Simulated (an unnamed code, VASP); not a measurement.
Two plane-wave programs on WSe2

```
CELL_PARAMETERS angstrom
3.24974 0.00000 0.00000
-1.62487 2.81436 0.00000
0.00000 0.00000 12.82214
ATOMIC_POSITIONS crystal
W 0.33333 0.66667 0.25000
W 0.66667 0.33333 0.75000
Se 0.33333 0.66667 0.62000
Se 0.66667 0.33333 0.12000
Se 0.33333 0.66667 0.88000
Se 0.66667 0.33333 0.38000
```

Alike in both runs: functional LDA; k mesh 8 × 8 × 2; occupations gaussian, width 0.02 eV; collinear spin.

The unnamed code relaxed the structure, and its values are those at the end. VASP's run is a single point on that final structure, the one shown.

|  | VASP | unnamed code |
| --- | --- | --- |
| version | VASP 6.6.1 | unnamed code |
| potentials or method | VASP PAW LDA potentials, release 64 (W_sv, Se) | plane-wave PAW, scalar-relativistic |
| plane-wave cutoff (eV) | 500 | 420 |
| valence electrons in the cell | 52 | 92 |

The unnamed code gave:

* gap on the k mesh at the Fermi level (eV): 1.00
* pressure (GPa): 0.0
* rms of the force components (eV/Å): 0.000
* net moment per atom (μB): 0.00

**Question.** Estimate VASP's values.

**Answer.** gap on the k mesh at the Fermi level (eV): 0.99; pressure (GPa): 0.8; rms of the force components (eV/Å): 0.048; net moment per atom (μB): 0.00.

The unnamed code warns that its potentials were made for another functional, while VASP's fit it. LDA's correlation is that of Perdew and Zunger in VASP and of Perdew and Wang (1992) in the unnamed code. VASP's potentials hold 52 valence electrons a cell and the unnamed code's 92, so a difference there can come from the potentials and not from the codes. The unnamed code's warnings: moment headroom below auto, seeded moment not kept.

Neither program's run includes spin-orbit coupling.

Cost of the runs:

|  | unnamed code | VASP |
| --- | --- | --- |
| wall time | 26 s | not given |
| run on | 4 threads | 1 core |
| processor | Intel Xeon at 2.3 GHz | virtual AMD Turin |
| launch command | `dft run input.yaml --threads 4 --pin off --max-ram 6144MiB --backend cpu --events-out ev --progress --plain --runs-dir out` | `mpirun -np 1 vasp_std > vasp.out` |

Each run was timed once on a host shared with other jobs, which can slow it. The unnamed code's time covers its whole relaxation, of 6 steps. The unnamed code was a development build.
